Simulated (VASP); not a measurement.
# HgSb (P-6m2) in VASP: single point with r2SCAN

Aim: the single point of HgSb with r2SCAN.

Program: VASP 6.6.1. These are calculated values, not measurements. Logs are shortened: lines on timing, memory, paths and dates and some standing lists are left out, and cuts for length are marked.

### Step 1. The cell of the first run

The structure is hexagonal, space group P-6m2 (No. 187). Conventional cell: a = 4.618 Å, b = 4.618 Å, c = 3.182 Å, α = 90.00°, β = 90.00°, γ = 120.00°. Hg (site symmetry -6m2) has 6 Sb at 3.10 Å and 2 Hg at 3.18 Å within 4.1 Å. Within 4.1 Å of Sb (site symmetry -6m2) lie 6 Hg at 3.10 Å and 2 Sb at 3.18 Å.

### Step 2. Single point, r2SCAN

POSCAR

```
HgSb
1.0
    4.6180230940      0.0000000000      0.0000000000
   -2.3090115470      3.9993253147      0.0000000000
    0.0000000000      0.0000000000      3.1818049590
Hg Sb
1 1
Direct
    0.0000000000      0.0000000000      0.0000000000
    0.6666666667      0.3333333333      0.5000000000
```

INCAR.step1

```
PREC = Accurate ; ENCUT = 550
ISMEAR = 0 ; SIGMA = 0.1
LREAL = False ; LASPH = True
NELM = 120 ; NBANDS = 16
GGA = PE ; ALGO = Normal
EDIFF = 1E-5 ; LWAVE = True
LCHARG = False ; GGA_COMPAT = False
```

INCAR.step2

```
PREC = Accurate ; ENCUT = 550
EDIFF = 1E-6 ; ISMEAR = 0
SIGMA = 0.1 ; LREAL = False
LASPH = True ; NELM = 120
ALGO = Normal ; ISIF = 2
LWAVE = False ; LCHARG = False
METAGGA = R2SCAN ; LMIXTAU = True
NBANDS = 16 ; ISTART = 1
GGA_COMPAT = False
```

KPOINTS

```
regular mesh
0
Gamma
  6 6 6
```

Potentials or basis: VASP PAW PBE potentials, release 64 (Hg, Sb).

Launch:

```bash
> cat potpaw_PBE.64/Hg/POTCAR potpaw_PBE.64/Sb/POTCAR > POTCAR
> cp INCAR.step1 INCAR
> mpirun -np 1 vasp_std > vasp.out
> cp INCAR.step2 INCAR
> mpirun -np 1 vasp_std > vasp.out
```

OUTCAR:

```text
PREC = Accurate
   ENCUT = 550
   EDIFF = 1E-6
   ISMEAR = 0
   LREAL = False
   LASPH = True
   NELM = 120
   ISIF = 2
   METAGGA = R2SCAN
   ISTART = 1

 ion  position               nearest neighbor table
   1  0.000  0.000  0.000-   2 3.10   2 3.10   2 3.10   2 3.10   2 3.10   2 3.10
   2  0.667  0.333  0.500-   1 3.10   1 3.10   1 3.10   1 3.10   1 3.10   1 3.10

  LATTYP: Found a hexagonal cell.
 ALAT       =     4.6180230940
 C/A-ratio  =     0.6889971952

  Lattice vectors:

 A1 = (   4.6180230940,   0.0000000000,   0.0000000000)
 A2 = (  -2.3090115470,   3.9993253147,   0.0000000000)
 A3 = (   0.0000000000,   0.0000000000,   3.1818049590)

Analysis of symmetry for initial positions (statically):
=====================================================================
 Subroutine PRICEL returns:
 Original cell was already a primitive cell.

 Routine SETGRP: Setting up the symmetry group for a
 hexagonal supercell.

 Subroutine GETGRP returns: Found 12 space group operations
 (whereof 12 operations were pure point group operations)
 out of a pool of 24 trial point group operations.

The static configuration has the point symmetry D_3h.

Analysis of symmetry for dynamics (positions and initial velocities):
=====================================================================
 Subroutine PRICEL returns:
 Original cell was already a primitive cell.

 Routine SETGRP: Setting up the symmetry group for a
 hexagonal supercell.

 Subroutine GETGRP returns: Found 12 space group operations
 (whereof 12 operations were pure point group operations)
 out of a pool of 24 trial point group operations.

The dynamic configuration has the point symmetry D_3h.

 Subroutine INISYM returns: Found 12 space group operations
 (whereof 12 operations are pure point group operations),
 and found     1 'primitive' translations

----------------------------------------------------------------------------------------

                                     Primitive cell

  volume of cell :      58.7647

  direct lattice vectors                    reciprocal lattice vectors
     4.618023094  0.000000000  0.000000000     0.216542876  0.125021087  0.000000000
    -2.309011547  3.999325315  0.000000000     0.000000000  0.250042175  0.000000000
     0.000000000  0.000000000  3.181804959     0.000000000  0.000000000  0.314287020

  length of vectors
     4.618023094  4.618023094  3.181804959     0.250042175  0.250042175  0.314287020

  position of ions in fractional coordinates (direct lattice)
     0.000000000  0.000000000  0.000000000
     0.666666667  0.333333333  0.500000000

  ion indices of the primitive-cell ions
   primitive index   ion index
                 1           1
                 2           2

----------------------------------------------------------------------------------------

 KPOINTS: regular mesh

Automatic generation of k-mesh.
 Grid dimensions read from file:
 generate k-points for:    6    6    6

 Generating k-lattice:

  Cartesian coordinates                     Fractional coordinates (reciprocal lattice)
     0.036090479  0.020836848  0.000000000     0.166666667  0.000000000  0.000000000
     0.000000000  0.041673696  0.000000000     0.000000000  0.166666667  0.000000000
     0.000000000  0.000000000  0.052381170     0.000000000  0.000000000  0.166666667

  Length of vectors
     0.041673696  0.041673696  0.052381170

  Shift w.r.t. Gamma in fractional coordinates (k-lattice)
     0.000000000  0.000000000  0.000000000

 Subroutine IBZKPT returns following result:
 ===========================================

 Found     28 irreducible k-points:

 Following reciprocal coordinates:
            Coordinates               Weight
  0.000000  0.000000  0.000000      1.000000
  0.166667  0.000000  0.000000      6.000000
  0.333333  0.000000  0.000000      6.000000
  0.500000  0.000000  0.000000      3.000000
  0.166667  0.166667  0.000000      6.000000
  0.333333  0.166667  0.000000     12.000000
[... 16 lines left out ...]
  0.166667  0.000000  0.500000      6.000000
  0.333333  0.000000  0.500000      6.000000
 [... further k-points ...]
   k-points           NKPTS =     28   k-points in BZ     NKDIM =     28   number of bands    NBANDS=     16
   number of dos      NEDOS =    301   number of ions     NIONS =      2
   total plane-waves  NPLWV =  31104
   dimension x,y,z NGX =    36 NGY =   36 NGZ =   24
   dimension x,y,z NGXF=    72 NGYF=   72 NGZF=   48
   ions per type =               1   1
   NGX,Y,Z   is equivalent  to a cutoff of  12.96, 12.96, 12.54 a.u.
   NGXF,Y,Z  is equivalent  to a cutoff of  25.92, 25.92, 25.08 a.u.
 SYSTEM =  unknown system
   PREC   = accura    normal or accurate (medium, high low for compatibility)
   ISTART =      1    job   : 0-new  1-cont  2-samecut
   ICHARG =      0    charge: 1-file 2-atom 10-const
   ISPIN  =      1    spin polarized calculation?
   LNONCOLLINEAR =      F non collinear calculations
   LSORBIT =      F    spin-orbit coupling
   LASPH  =      T    aspherical Exc in radial PAW
   ENCUT  =  550.0 eV  40.42 Ry    6.36 a.u.   8.83  8.83  6.08*2*pi/ulx,y,z
   NELM   =    120;   NELMIN=  2; NELMDL=  0     # of ELM steps
   EDIFF  = 0.1E-05   stopping-criterion for ELM
   LREAL  =      F    real-space projection
   EDIFFG = 0.1E-04   stopping-criterion for IOM
   NSW    =      0    number of steps for IOM
   IBRION =     -1    ionic relax: 0-MD 1-quasi-New 2-CG
   NFREE  =      0    steps in history (QN), initial steepest desc. (CG)
   ISIF   =      2    stress and relaxation
   ISYM   =      2    0-nonsym 1-usesym 2-fastsym
   POTIM  = 0.5000    time-step for ionic-motion
   TEBEG  =    0.0;   TEEND  =   0.0 temperature during run
   PSTRESS=    0.0 pullay stress
   NELECT =      17.0000    total number of electrons
   NUPDOWN=      -1.0000    fix difference up-down
   EMIN   =  10.00;   EMAX   =-10.00  energy-range for DOS
   EFERMI =   0.00;   METHOD = LEGACY
   ISMEAR =     0;   SIGMA  =   0.10  broadening in eV -4-tet -1-fermi 0-gaus
   EFERMI_NEDOS =   21; number of points for ismear=-14 and -15
   IALGO  =     38    algorithm
   IMIX   =      4    mixing-type and parameters
     AMIX     =   0.40;   BMIX     =  1.00
     AMIX_MAG =   1.60;   BMIX_MAG =  1.00
  volume/ion in A,a.u.               =      29.38       198.28
  Fermi-wavevector in a.u.,A,eV,Ry     =   1.082727  2.046058 15.950082  1.172298
  Thomas-Fermi vector in A             =   2.218776
   LORBIT       =      0    0 simple, 1 ext, 2 COOP (PROOUT), +10 PAW based schemes
   METAGGA = R2SCAN    functional components
   LHFCALC =     F    Hartree Fock is set to
   AEXX    =    0.0000 exact exchange contribution
   IVDW    =     0    specifies the selected vdW correction
   LEPSILON=     F    determine dielectric tensor
   LRPA    =     F    only Hartree local field effects (RPA)
 non-spin polarized calculation
 Gauss-broadening in eV      SIGMA  =   0.10
  energy-cutoff  :      550.00
  volume of cell :       58.76
 maximum number of plane-waves:      1740
 NGX is ok and might be reduce to    36

 number of electron      17.0000000 magnetization

 Free energy of the ion-electron system (eV)
  ---------------------------------------------------
  ext. energy  EPLUGINS =         0.00000000
  ---------------------------------------------------
  free energy    TOTEN  =       -74.48847043 eV

  energy without entropy =      -74.48399339  energy(sigma->0) =      -74.48623191

 E-fermi :   4.5957     XC(G=0): -10.1585

 val. band max:        4.5627573914   @ k =   0.1667   0.0000   0.3333
 cond. band min:       4.6066959533   @ k =   0.3333   0.3333   0.5000
 fundamental gap:      0.0439385619
 Fermi energy:         4.5956859469

 k-point     1 :       0.0000    0.0000    0.0000
  band No.  band energies     occupation
      1      -7.5370      2.00000
      2      -3.7259      2.00000
      3      -3.3078      2.00000
      4      -3.3078      2.00000
      5      -2.6606      2.00000
      6      -2.6606      2.00000
[... 8 lines left out ...]
     15      18.3589      0.00000
     16      19.2118      0.00000

 k-point     2 :       0.1667    0.0000    0.0000
  band No.  band energies     occupation
      1      -7.3681      2.00000
      2      -3.7465      2.00000
      3      -3.2789      2.00000
      4      -3.2456      2.00000
      5      -2.6757      2.00000
      6      -2.6619      2.00000
[... 8 lines left out ...]
     15      16.8753      0.00000
     16      18.4269      0.00000

 k-point     3 :       0.3333    0.0000    0.0000
  band No.  band energies     occupation
      1      -6.9737      2.00000
      2      -3.8044      2.00000
      3      -3.1100      2.00000
      4      -3.1055      2.00000
      5      -2.7053      2.00000
      6      -2.6644      2.00000
[... 8 lines left out ...]
     15      15.3814      0.00000
     16      16.9767      0.00000

 k-point     4 :       0.5000    0.0000    0.0000
  band No.  band energies     occupation
      1      -6.7360      2.00000
      2      -3.8415      2.00000
      3      -3.0353      2.00000
      4      -2.7311      2.00000
      5      -2.7198      2.00000
      6      -2.6656      2.00000
[... 8 lines left out ...]
     15      14.7475      0.00000
     16      15.1975      0.00000
[... 324 lines left out ...]
 k-point    22 :       0.0000    0.0000    0.5000
  band No.  band energies     occupation
      1      -4.3585      2.00000
      2      -3.4278      2.00000
      3      -3.4278      2.00000
      4      -3.3044      2.00000
      5      -2.9827      2.00000
      6      -2.9827      2.00000
[... 8 lines left out ...]
     15      13.0705      0.00000
     16      13.4342      0.00000

 k-point    23 :       0.1667    0.0000    0.5000
  band No.  band energies     occupation
      1      -4.5573      2.00000
      2      -3.4530      2.00000
      3      -3.2714      2.00000
      4      -3.0368      2.00000
      5      -2.9556      2.00000
      6      -2.8935      2.00000
[... 8 lines left out ...]
     15      13.1430      0.00000
     16      13.8796      0.00000

 k-point    24 :       0.3333    0.0000    0.5000
  band No.  band energies     occupation
      1      -4.7856      2.00000
      2      -3.5028      2.00000
      3      -3.2783      2.00000
      4      -2.9003      2.00000
      5      -2.6292      2.00000
      6      -2.3373      2.00000
[... 8 lines left out ...]
     15      15.0648      0.00000
     16      15.1425      0.00000

 [... further k-points ...]

------------------------ aborting loop because EDIFF is reached ----------------------------------------

  FORCE on cell =-STRESS in cart. coord.  units (eV):
  Direction    XX          YY          ZZ          XY          YZ          ZX
  --------------------------------------------------------------------------------------
  -------------------------------------------------------------------------------------
  Total        0.0558734      0.0558734      0.0361818      0.0000000     -0.0000000      0.0000000
  in kB        1.5233484      1.5233484      0.9864702      0.0000000     -0.0000000      0.0000000
  external PRESSURE =       1.3443890 kB  Pullay stress =       0.0000000 kB

 VOLUME and BASIS-vectors are now :
 -----------------------------------------------------------------------------
  energy-cutoff  :      550.00
  volume of cell :       58.76
      direct lattice vectors                 reciprocal lattice vectors
     4.618023094  0.000000000  0.000000000     0.216542876  0.125021087  0.000000000
    -2.309011547  3.999325315  0.000000000     0.000000000  0.250042175  0.000000000
     0.000000000  0.000000000  3.181804959     0.000000000  0.000000000  0.314287020

 POSITION                                       TOTAL-FORCE (eV/Angst)
 -----------------------------------------------------------------------------------
      0.00000      0.00000      0.00000         0.000000     -0.000000      0.000000
      2.30901      1.33311      1.59090        -0.000000      0.000000      0.000000
 -----------------------------------------------------------------------------------
    total drift:                               -0.000000      0.000000     -0.000000

  FREE ENERGIE OF THE ION-ELECTRON SYSTEM (eV)
  ---------------------------------------------------
  free  energy   TOTEN  =       -74.4884704289 eV

  energy  without entropy=      -74.4839933889  energy(sigma->0) =      -74.48623191
```

It used 68 s of CPU time on 1 thread of Intel(R) Xeon(R) Processor (Emerald Rapids) (shared host).

Results:

```yaml
Free_energy: -74.4885 eV
Pressure: 0.1 GPa
Band_gap_on_the_k_mesh: zero (an odd number of electrons rules out a gap without spin polarisation)
```

Levels at points of the mesh, in eV from the Fermi level:
| k point | band 4 | band 5 | band 6 | band 7 | band 8 | band 9 | band 10 | band 11 | band 12 | band 13 |
| --- | --- | --- | --- | --- | --- | --- | --- | --- | --- | --- |
| (0.00, 0.00, 0.00) | -7.90 | -7.26 | -7.26 | -2.09 | -1.27 | -1.27 | 3.46 | 3.46 | 3.46 | 5.67 |
| (0.50, 0.00, 0.00) | -7.33 | -7.32 | -7.26 | -6.80 | -2.83 | 0.24 | 4.47 | 6.87 | 8.13 | 8.64 |
| (0.00, 0.00, 0.50) | -7.90 | -7.58 | -7.58 | -5.32 | 0.88 | 0.88 | 1.79 | 2.86 | 5.04 | 5.04 |
| (0.50, 0.00, 0.50) | -7.47 | -7.08 | -6.54 | -4.50 | -2.57 | -2.11 | 0.88 | 3.41 | 3.99 | 4.71 |

Caveat: the PAW data sets were made with another functional, which shifts forces and pressure a little; spin-orbit coupling is left out, which moves the levels of the heavy elements; an odd number of electrons without spin polarisation forces a metal; a magnetic or distorted state may lie lower.

The gap in the log of VASP goes by the Fermi energy; the results here count the filled bands.